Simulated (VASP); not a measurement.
Here is a VASP 6.6.1 calculation.

INCAR

```
SYSTEM = HfB
ALGO     = Normal         ! electronic algorithm
EDIFF    = 1E-8           ! SCF threshold, eV
ENCUT    = 500            ! plane-wave cutoff, eV
GGA      = PE             ! functional
GGA_COMPAT= .FALSE.      
IBRION   = 6              ! ionic algorithm
ISIF     = 3              ! what is computed and relaxed
ISMEAR   = -1             ! smearing method
LASPH    = .TRUE.         ! aspherical terms in the spheres
LCHARG   = .FALSE.        ! write CHGCAR
LREAL    = .FALSE.        ! projectors in reciprocal space
LWAVE    = .FALSE.        ! write WAVECAR
NBANDS   = 14             ! bands
NELM     = 120            ! most SCF steps
NFREE    = 2            
NSW      = 1              ! ionic steps
POTIM    = 0.015          ! step
PREC     = Accurate       ! precision mode
SIGMA    = 0.15           ! smearing width, eV
```

The input KPOINTS:

```
k-points
0
G
  16 16 16
  0 0 0
```

File POSCAR:

```
HfB
1.0
    0.0000000000      2.3752645417      2.3752645417
    2.3752645417      0.0000000000      2.3752645417
    2.3752645417      2.3752645417      0.0000000000
Hf B
1 1
Direct
    0.5000000000      0.5000000000      0.5000000000
    0.0000000000      0.0000000000      0.0000000000
```

Potentials or basis: VASP PAW PBE potentials, release 64 (Hf_pv, B).

Run with:

```sh
$ cat potpaw_PBE.64/Hf_pv/POTCAR potpaw_PBE.64/B/POTCAR > POTCAR
$ mpirun -np 1 vasp_std > vasp.out
```

Task: What does it give for the elastic constants C11, C12, C44?

Result: 478, 77, 57 GPa.

Task: What does it give for the Voigt bulk modulus?

Result: 211 GPa.

Task: Predict the highest phonon frequency at Γ.

Result: 491 cm⁻¹.

Elastic tensor in Voigt notation (GPa, in the Cartesian axes of the cell as first typed):
```
478  77  77   0   0   0
 77 478  77   0   0   0
 77  77 478   0   0   0
  0   0   0  57   0   0
  0   0   0   0  57   0
  0   0   0   0   0  57
```

Pressure term: the cell is under a pressure of 10.3 GPa, the mean of the first three numbers on OUTCAR's first "in kB" line. By the convention of its IBRION = 6 tables, VASP leaves the pressure out of the nine constants of the upper-left block (C11, C12, …, C33). The slopes of stress against strain, which give the moduli and decide stability, include it. So 10.3 GPa was added to those nine, and the others, such as C44, are unchanged. That makes C11 478 GPa in place of 468, and the Voigt bulk modulus 211 GPa in place of 201.

Caveat: the cell is under stress, which shifts elastic constants.

The PBE elastic-constant run behind this (2 atoms in its input) took 13 min of wall time on one MPI rank of Intel Xeon 6975P-C (Granite Rapids). The host was shared, so the time is rough.
